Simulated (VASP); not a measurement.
Wanted: the native input for a VASP 6.6.1 run.

| Property | Result |
| --- | --- |
| Task | single point |
| Functional | PBEsol |
| Potentials or basis | VASP PAW PBE potentials, release 64 (Yb) |
| Cutoff | 520 eV |
| k mesh | 9 × 9 × 9 |
| Occupations | fermi-dirac, width 0.05 eV |
| Spin | collinear spin, ferromagnetic start |
| Starting moments | [1.0] μB |
| Dipole correction | no |
| Further INCAR settings | ALGO = Normal; EDIFF = 1e-06; NBANDS = 22 |

The structure of Yb lies in POSCAR:

```
Yb
1.0
   -1.8905605017      1.8905605017      1.8905605017
    1.8905605017     -1.8905605017      1.8905605017
    1.8905605017      1.8905605017     -1.8905605017
Yb
1
Direct
    0.0000000000      0.0000000000      0.0000000000
```

This isn't the form of Yb at room conditions, which is fcc.

These files were run (other wordings do the same):

INCAR

```
PREC = Accurate
ENCUT = 520
EDIFF = 1E-6
ISMEAR = -1
SIGMA = 0.05
LREAL = False
LASPH = True
NELM = 150
ALGO = Normal
ISIF = 2
LWAVE = False
LCHARG = True
ISPIN = 2
MAGMOM = 1
LORBIT = 11
LMAXMIX = 6
GGA = PS
LELF = True
LVHAR = True
NBANDS = 22
```

KPOINTS

```
regular mesh
0
Gamma
  9 9 9
```

Potentials or basis: VASP PAW PBE potentials, release 64 (Yb).

Run with:

```bash
$ cat potpaw_PBE.64/Yb/POTCAR > POTCAR
$ mpirun -np 1 vasp_std > vasp.out
```

It gave:

- Pressure: 3.8 GPa
- Band gap on the k mesh: zero (filled and empty bands overlap)
- Net moment: 0.00 μB per cell
- Valence electrons inside the program's atomic spheres: Yb 22.25

Caveat: the cell stands under pressure; the PAW data sets were made with another functional, which shifts forces and pressure a little; spin-orbit coupling is left out, which moves the levels of the heavy elements.

Run time: 60 s on 1 thread of Intel(R) Xeon(R) Platinum 8259CL CPU @ 2.50GHz (Skylake/Cascade Lake) (shared host), peak memory 0.18 GiB.
